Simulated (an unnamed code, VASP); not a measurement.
## Si4Ge2Ir in VASP and in the unnamed code

```xyz
7
Lattice="4.1490 0.0000 0.0000 0.0000 4.1490 0.0000 0.0000 0.0000 8.0351" Properties=species:S:1:pos:R:3 pbc="T T T"
Si    0.0000    2.0745    7.5761
Si    2.0745    0.0000    7.5761
Si    0.0000    2.0745    2.3172
Si    2.0745    0.0000    2.3172
Ge    0.0000    0.0000    6.1781
Ge    0.0000    0.0000    3.7153
Ir    2.0745    2.0745    0.9290
```

Alike in both runs: functional PBE; k mesh 4 × 4 × 3; occupations gaussian, width 0.2 eV; no spin polarisation.

The unnamed code relaxed the structure, and its values are those at the end. VASP's run is a single point on that final structure, the one shown.

```csv
,VASP,unnamed code
version,VASP 6.6.1,unnamed code
potentials or method,"VASP PAW PBE potentials, release 64 (Si, Ge_d, Ir)","scalar-relativistic, plane waves, PAW"
plane-wave cutoff (eV),520,420
valence electrons in the cell,53,61
```

VASP gave:

* gap on the k mesh at the Fermi level (eV): none
* pressure (GPa): -0.1
* rms of the force components (eV/Å): 0.019

Q: What did the unnamed code give for the same quantities?

A: gap on the k mesh at the Fermi level (eV): none; pressure (GPa): -0.1; rms of the force components (eV/Å): 0.023.

A gap of «none» marks a metal or a gap that the smearing closes. With one functional, cell and mesh, what is left measures potentials, basis and numerics. VASP's potentials hold 53 valence electrons a cell and the unnamed code's 61, so a difference there can come from the potentials and not from the codes.

The k mesh is coarse, so the values compare programs but aren't converged. Neither program's run includes spin-orbit coupling.

Time and hardware:

- unnamed code: 134 s of wall time on 1 thread of an Intel Xeon Platinum 8259CL (Skylake/Cascade Lake), started by `dft run input.yaml --threads 1 --pin off --max-ram 2560MiB --backend cpu --events-out ev --progress --plain --runs-dir out`.

Each run was timed once on a shared host, so it is rough. The unnamed code's time covers its whole relaxation, of 16 steps. The unnamed code was a development build.
